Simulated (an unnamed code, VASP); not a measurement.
# Cu3H in VASP and in the unnamed code

```
CELL_PARAMETERS angstrom
4.11464 0.00000 0.00000
-2.05732 3.56339 0.00000
0.00000 0.00000 2.95410
ATOMIC_POSITIONS crystal
Cu 0.00000 0.00000 0.50000
Cu 0.33333 0.66667 0.00000
Cu 0.66667 0.33333 0.00000
H 0.00000 0.00000 0.00000
```

Alike in both runs: functional PBE; k mesh 6 × 6 × 4; occupations gaussian, width 0.1 eV; no spin polarisation.

The unnamed code relaxed the structure, and its values are those at the end. VASP's run is a single point on that final structure, the one shown.

```csv
,VASP,unnamed code
version,VASP 6.6.1,unnamed code
potentials or method,"VASP PAW PBE potentials, release 64 (Cu, H)","scalar-relativistic, plane waves, PAW"
plane-wave cutoff (eV),600,420
valence electrons in the cell,34,58
```

VASP gave:

```
gap on the k mesh at the Fermi level (eV) : none
pressure (GPa)                            : 0.7
```

Problem. Which values does the unnamed code return?

Solution. gap on the k mesh at the Fermi level (eV): none; pressure (GPa): 0.2.

A gap of «none» marks a metal or a gap that the smearing closes. VASP's potentials hold 34 valence electrons a cell and the unnamed code's 58, so a difference there can come from the potentials and not from the codes.

The k mesh is coarse, so the values compare programs but aren't converged.

How long it took:

|  | VASP | unnamed code |
| --- | --- | --- |
| wall time | not given | 28 s |
| run on | 1 core | 1 thread |
| processor | AMD EPYC (Zen 3) | Arm Neoverse V1 |
| launch command | `mpirun -np 1 vasp_std > vasp.out` | `dft run input.yaml --threads 1 --pin off --max-ram 2560MiB --backend cpu --events-out ev --progress --plain --runs-dir out` |

Each run was timed once on a host shared with other jobs, which can slow it. The unnamed code's time covers its whole relaxation, of 11 steps. The unnamed code was a development build.
